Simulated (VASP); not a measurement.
# P3N in VASP: a series of runs, part 2 of 2

VASP 6.6.1.

## 4. Relaxation of cell and atoms, PBE

Input file INCAR:

```
SYSTEM = P3N
  ALGO = Normal
  EDIFF = 1E-6
  EDIFFG = -0.01
  ENCUT = 600
  GGA = PE
  IBRION = 2
  ISIF = 3
  ISMEAR = 0
  LASPH = .True.
  LCHARG = .False.
  LREAL = .False.
  LWAVE = .False.
  NELM = 60
  NSW = 100
  PREC = Accurate
  SIGMA = 0.02
```

Input file KPOINTS:

```
k-points
0
Gamma
  6 6 6
  0 0 0
```

Input file POSCAR:

```
P3N
1.0
    5.8363268630      0.0000000000      0.0000000000
   -2.9181634315      5.0544073282      0.0000000000
    0.0000000000      0.0000000000      4.8963333660
P N
3 1
Direct
    0.7867007232      0.7867007232      0.8264387638
    0.2132992768      0.0000000000      0.8264387638
    0.0000000000      0.2132992768      0.8264387638
    0.0000000000      0.0000000000      0.1011741227
```

Command:

```bash
$ cat potpaw_PBE.64/P/POTCAR potpaw_PBE.64/N/POTCAR > POTCAR
$ mpirun -np 1 vasp_std > vasp.out
```

Wall time 11 min (1 thread of Intel Xeon Platinum 8259CL at 2.50GHz (Skylake/Cascade Lake), shared host); peak memory 0.33 GiB.

It converged, with:

```
Free energy                           : -22.7435 eV
Relaxed volume                        : 37.55 Å³/atom
Relaxed cell                          : a = 5.960 Å, b = 5.960 Å, c = 4.882 Å, α = 90.00°, β = 90.00°, γ = 120.00°
Space group after relaxing (to 0.1 Å) : P31m (No. 157)
Energy gained by relaxing             : 0.6 meV/atom
Ionic steps                           : 20
Pressure after relaxing               : 0.0 GPa
Largest force after relaxing          : 0.009 eV/Å
Band gap on the k mesh                : 3.25 eV (least direct gap 3.46 eV)
```

Forces on the atoms (eV/Å):
```
P   -0.004 -0.006 -0.003
P    0.007  0.000 -0.003
P   -0.004  0.006 -0.003
N    0.000  0.000  0.009
```

The path:
| step | energy change (eV) | largest force (eV/Å) | pressure (GPa) | volume (Å³) |
| --- | --- | --- | --- | --- |
| 1 | 0.0000 | 0.1103 | -0.12 | 144.44 |
| 2 | 0.0017 | 0.2318 | 0.46 | 143.89 |
| 3 | -0.0003 | 0.0132 | 0.05 | 144.28 |
| 4 | -0.0005 | 0.0104 | 0.05 | 144.45 |
| 5 | -0.0008 | 0.0103 | 0.05 | 144.95 |
| 6 | -0.0012 | 0.0365 | 0.03 | 145.97 |
| 7 | -0.0018 | 0.0935 | 0.03 | 148.02 |
| 8 | -0.0018 | 0.0880 | 0.02 | 148.11 |
| 9 | -0.0020 | 0.0714 | 0.01 | 148.39 |
| 10 | -0.0022 | 0.0400 | -0.01 | 148.95 |
| 11 | -0.0023 | 0.0556 | -0.06 | 150.07 |
| 12 | -0.0023 | 0.0333 | -0.03 | 149.56 |
| 13 | -0.0023 | 0.0374 | -0.04 | 149.66 |
| 14 | -0.0024 | 0.0237 | -0.01 | 149.81 |
| 15 | -0.0024 | 0.0377 | 0.02 | 149.98 |
| 16 | -0.0024 | 0.0253 | 0.03 | 150.07 |
| 17 | -0.0024 | 0.0177 | 0.03 | 150.35 |
| 18 | -0.0025 | 0.0139 | 0.02 | 150.29 |
| 19 | -0.0024 | 0.0152 | 0.01 | 150.17 |
| 20 | -0.0024 | 0.0094 | 0.03 | 150.20 |

Final structure:
```xyz
4
Lattice="5.9601 0.0000 0.0000 -2.9800 5.1616 0.0000 0.0000 0.0000 4.8823" Properties=species:S:1:pos:R:3 pbc="T T T"
P     2.3589    4.0857    4.0342
P     1.2423    0.0000    4.0342
P    -0.6212    1.0759    4.0342
N     0.0000    0.0000    0.4960
```

Levels at points of the mesh, in eV from the valence-band top:
```csv
k point,band 6,band 7,band 8,band 9,band 10,band 11,band 12,band 13,band 14
"(0.00, 0.00, 0.00)",-1.81,-1.81,-1.02,-0.38,-0.38,3.82,4.76,4.97,4.97
"(0.50, 0.00, 0.00)",-1.88,-1.87,-0.85,-0.35,-0.10,3.67,4.50,5.11,5.27
"(0.00, 0.00, 0.50)",-1.92,-1.92,-0.49,-0.49,-0.21,3.25,3.96,4.93,4.93
"(0.50, 0.00, 0.50)",-2.05,-1.97,-0.58,-0.18,0.00,3.56,3.87,4.65,5.18
```

Caveat: this functional lacks dispersion, which holds the molecules together, so the pressure and a relaxed volume are unreliable; this functional lacks dispersion, which binds layers or chains, so the pressure and a relaxed spacing across them are unreliable.

## 5. Relaxation of cell and atoms, PBE

This run uses another cell than the first one, of 38.68 Å³/atom.

Input file INCAR:

```
PREC = Accurate
ENCUT = 600
EDIFF = 1E-7
ISMEAR = 0
SIGMA = 0.02
LREAL = F
LASPH = T
NELM = 80
ALGO = Normal
ISIF = 3
LWAVE = F
LCHARG = F
GGA = PE
IBRION = 2
NSW = 100
EDIFFG = -0.01
```

Input file KPOINTS:

```
Automatic mesh
0
Gamma
  6 6 6
```

Input file POSCAR:

```
P3N
1.0
    6.0178819420      0.0000000000      0.0000000000
   -3.0089409710      5.2116386387      0.0000000000
    0.0000000000      0.0000000000      4.9329172134
P N
3 1
Direct
    0.7930174781      0.7930174781      0.8269218338
    0.2069825219      0.0000000000      0.8269218338
    0.0000000000      0.2069825219      0.8269218338
    0.0000000000      0.0000000000      0.0997249126
```

Command:

```bash
$ cat potpaw_PBE.64/P/POTCAR potpaw_PBE.64/N/POTCAR > POTCAR
$ mpirun -np 1 vasp_std > vasp.out
```

Wall time 3 min (1 thread of Intel Xeon Platinum 8259CL at 2.50GHz (Skylake/Cascade Lake), shared host); peak memory 0.34 GiB.

The run converged. Its results:

```
Free energy                           : -22.7458 eV
Relaxed volume                        : 38.57 Å³/atom
Relaxed cell                          : a = 6.012 Å, b = 6.012 Å, c = 4.930 Å, α = 90.00°, β = 90.00°, γ = 120.00°
Space group after relaxing (to 0.1 Å) : P31m (No. 157)
Energy gained by relaxing             : 0.2 meV/atom
Ionic steps                           : 5
Pressure after relaxing               : 0.0 GPa
Band gap on the k mesh                : 3.31 eV (least direct gap 3.51 eV)
```

Forces on the atoms (eV/Å):
```
P   -0.001 -0.002 -0.001
P    0.002  0.000 -0.001
P   -0.001  0.002 -0.001
N    0.000  0.000  0.003
```

Step by step:
```tsv
step	energy change (eV)	largest force (eV/Å)	pressure (GPa)	volume (Å³)
1	0.0000	0.1399	-0.24	154.71
2	0.0043	0.3899	0.59	153.43
3	-0.0007	0.0132	-0.01	154.35
4	-0.0007	0.0110	-0.02	154.36
5	-0.0007	0.0026	-0.02	154.29
```

Final structure:
```
CELL_PARAMETERS angstrom
6.01172 0.00000 0.00000
-3.00586 5.20630 0.00000
0.00000 0.00000 4.92970
ATOMIC_POSITIONS crystal
P 0.79331 0.79331 0.82696
P 0.20669 0.00000 0.82696
P 0.00000 0.20669 0.82696
N 0.00000 0.00000 0.09961
```

Levels at points of the mesh, in eV from the valence-band top:
```csv
k point,band 7,band 8,band 9,band 10,band 11,band 12,band 13,band 14
"(0.00, 0.00, 0.00)",-1.79,-0.95,-0.35,-0.35,3.90,4.78,4.98,4.98
"(0.50, 0.00, 0.00)",-1.84,-0.80,-0.33,-0.09,3.72,4.53,5.13,5.26
"(0.00, 0.00, 0.50)",-1.89,-0.45,-0.45,-0.20,3.31,4.03,4.94,4.94
"(0.50, 0.00, 0.50)",-1.93,-0.53,-0.16,0.00,3.61,3.91,4.66,5.19
```

Caveat: this functional lacks dispersion, which holds the molecules together, so the pressure and a relaxed volume are unreliable; this functional lacks dispersion, which binds layers or chains, so the pressure and a relaxed spacing across them are unreliable. A k mesh can miss the band edges.

## 6. Summary

```tsv
task	cell	k mesh	cutoff (eV)	smearing	gap on the mesh (eV)	pressure (GPa)	relaxed volume (Å³/atom)	largest force (eV/Å)
single point	a = 5.836, b = 5.836, c = 4.896 Å, angles 90.0, 90.0, 120.0°, 4 atoms, atomic positions A	6 × 6 × 4	520	gaussian 0.1 eV	3.18	-0.1	-	0.11
single point	a = 6.018, b = 6.018, c = 4.933 Å, angles 90.0, 90.0, 120.0°, 4 atoms, atomic positions B	6 × 6 × 6	520	gaussian 0.02 eV	3.30	-0.2	-	0.14
relaxation of cell and atoms	relaxed from a = 5.836, b = 5.836, c = 4.896 Å, angles 90.0, 90.0, 120.0°, 4 atoms, atomic positions C	6 × 6 × 6	600	gaussian 0.02 eV	3.25	0.0	37.55	0.01
relaxation of cell and atoms	relaxed from a = 6.018, b = 6.018, c = 4.933 Å, angles 90.0, 90.0, 120.0°, 4 atoms, atomic positions B	6 × 6 × 6	600	gaussian 0.02 eV	3.31	0.0	38.57	-
```

Alike in all rows: level PBE; potentials or basis VASP PAW PBE potentials, release 64 (P, N); no spin polarisation.

Caveats: this functional lacks dispersion, which holds the molecules together, so the pressure and a relaxed volume are unreliable; this functional lacks dispersion, which binds layers or chains, so the pressure and a relaxed spacing across them are unreliable.

Total energies depend on the potentials used, so only differences within one code and one set of settings carry meaning.
